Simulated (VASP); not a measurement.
Write the native input for VASP 6.6.1 that does the following.

```
Task                   : relaxation of cell and atoms
Functional             : PBE
Potentials or basis    : VASP PAW PBE potentials, release 64 (Cr_pv, B)
Cutoff                 : 600 eV
k mesh                 : 12 × 12 × 12
Occupations            : gaussian, width 0.1 eV
Spin                   : no spin polarisation
Dipole correction      : no
Further INCAR settings : ALGO = Normal; EDIFF = 1e-07; IBRION = 2; EDIFFG = -0.01; NSW = 100; ISIF = 3
```

The structure of CrB5 lies in POSCAR:

```
CrB5
1.0
    0.0000000000      2.7034850031      2.7034850031
    2.7034850031      0.0000000000      2.7034850031
    2.7034850031      2.7034850031      0.0000000000
Cr B
1 5
Direct
    0.0000000000      0.0000000000      0.0000000000
    0.7500000000      0.7500000000      0.7500000000
    0.3753991765      0.3753991765      0.8738024706
    0.3753991765      0.8738024706      0.3753991765
    0.8738024706      0.3753991765      0.3753991765
    0.3753991765      0.3753991765      0.3753991765
```

The cell was generated, and may not be a known phase.

One way to write it, as run:

INCAR

```
SYSTEM = CrB5
PREC = Accurate
ENCUT = 600
EDIFF = 1E-7
ISMEAR = 0
SIGMA = 0.1
LREAL = .False.
LASPH = .True.
NELM = 80
ALGO = Normal
ISIF = 3
LWAVE = .False.
LCHARG = .False.
GGA = PE
IBRION = 2
NSW = 100
EDIFFG = -0.01
```

KPOINTS

```
Automatic mesh
0
Gamma
  12 12 12
  0 0 0
```

Potentials or basis: VASP PAW PBE potentials, release 64 (Cr_pv, B).

Run with:

```sh
$ cat potpaw_PBE.64/Cr_pv/POTCAR potpaw_PBE.64/B/POTCAR > POTCAR
$ mpirun -np 1 vasp_std > vasp.out
```

It gave:

```
Relaxed volume                        : 6.57 Å³/atom
Relaxed cell                          : a = 3.821 Å, b = 3.821 Å, c = 3.821 Å, α = 60.00°, β = 60.00°, γ = 60.00°
Space group after relaxing (to 0.1 Å) : F-43m (No. 216)
Energy gained by relaxing             : 0.0 meV/atom
Ionic steps                           : 3
Pressure after relaxing               : 0.0 GPa
Band gap on the k mesh                : zero (an odd number of electrons rules out a gap without spin polarisation)
```

Caveat: the run has no spin polarisation.

Wall time 3 min on 1 thread of Intel Xeon 8259CL (shared host), peak memory 0.22 GiB.
